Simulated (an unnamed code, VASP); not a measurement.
**One calculation of B, two programs**

```
B
1.0
     2.70889    0.00000    0.00000
    -1.35444    2.34597    0.00000
     0.00000    0.00000    7.27030
B
6
Direct
  0.33333 0.66667 0.00000
  0.66667 0.33333 0.50000
  0.33333 0.66667 0.37500
  0.66667 0.33333 0.87500
  0.00000 0.00000 0.62500
  0.00000 0.00000 0.12500
```

Alike in both runs: task relaxation of cell and atoms; functional PBE; k mesh 6 × 6 × 4; occupations gaussian, width 0.1 eV; no spin polarisation.

```csv
,VASP,unnamed code
version,VASP 6.6.1,unnamed code
potentials or method,"VASP PAW PBE potentials, release 64 (B), cutoff 500 eV","scalar-relativistic, plane waves, PAW"
valence electrons in the cell,18,18
```

```tsv
	VASP	unnamed code	unnamed code less VASP
gap on the k mesh at the Fermi level, each at its own relaxed structure (eV)	none	none	-
relaxed volume (Å³/atom)	6.87	6.87	+0.004
relaxed length of the cell vector where the two differ most (Å)	5.375	5.378	+0.0032
```

A gap of «none» marks a metal or a gap that the smearing closes.

The k mesh is coarse, so the values compare programs but aren't converged.

Run times:

- unnamed code: 25 s of wall time on 1 thread of an Arm Neoverse V2, started by `dft run input.yaml --threads 1 --pin off --max-ram 2560MiB --backend cpu --events-out ev --progress --plain --runs-dir out`.

Each run was timed once on a shared host, so it is rough. The unnamed code's time covers its whole relaxation, of 16 steps. The unnamed code was a development build.
